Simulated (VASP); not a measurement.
Ga3O4: single point with PBE

Crystal: Ga3O4.

```xyz
7
Lattice="4.5722 0.0000 0.0000 0.0000 4.5722 0.0000 0.0000 0.0000 4.5722" Properties=species:S:1:pos:R:3 pbc="T T T"
Ga    0.0000    0.0000    2.2861
Ga    2.2861    0.0000    0.0000
Ga    0.0000    2.2861    0.0000
O     3.5084    3.5084    3.5084
O     1.0637    1.0637    3.5084
O     1.0637    3.5084    1.0637
O     3.5084    1.0637    1.0637
```

The cell was generated, and may not be a known phase.

- Program: VASP 6.6.1
- Task: single point
- Functional: PBE
- Potentials or basis: VASP PAW PBE potentials, release 64 (Ga_d, O)
- Cutoff: 600 eV
- k mesh: 4 × 4 × 4
- Occupations: gaussian, width 0.1 eV
- Spin: no spin polarisation
- Dipole correction: no
- Further INCAR settings: ALGO = Normal; EDIFF = 1e-06; NBANDS = 40

The pressure is 0.2 GPa, the largest force is 0.022 eV/Å and the band gap on the k mesh is zero (an odd number of electrons rules out a gap without spin polarisation).

Forces on the atoms (eV/Å):
```
Ga   0.000  0.000  0.000
Ga   0.000  0.000  0.000
Ga   0.000  0.000  0.000
O   -0.012 -0.012 -0.012
O    0.012  0.012 -0.012
O    0.012 -0.012  0.012
O   -0.012  0.012  0.012
```

Levels at points of the mesh, in eV from the Fermi level:
```
           k point  band 29  band 30  band 31  band 32  band 33  band 34
(0.00, 0.00, 0.00)    -4.43    -4.43    -4.43    -3.16     1.22     1.22
(0.50, 0.00, 0.00)    -5.21    -4.63    -4.63    -0.44     0.43     3.20
(0.50, 0.50, 0.00)    -5.10    -4.51    -4.51     1.22     1.22     1.40
(0.50, 0.50, 0.50)    -4.43    -4.43    -4.43     0.38     0.38     0.38
```

Wall time 65 s on 1 thread of Intel(R) Xeon(R) Processor (Emerald Rapids), with other jobs on the host, peak memory 0.25 GiB.

Caveat: an odd number of electrons without spin polarisation forces a metal; a magnetic or distorted state may lie lower.
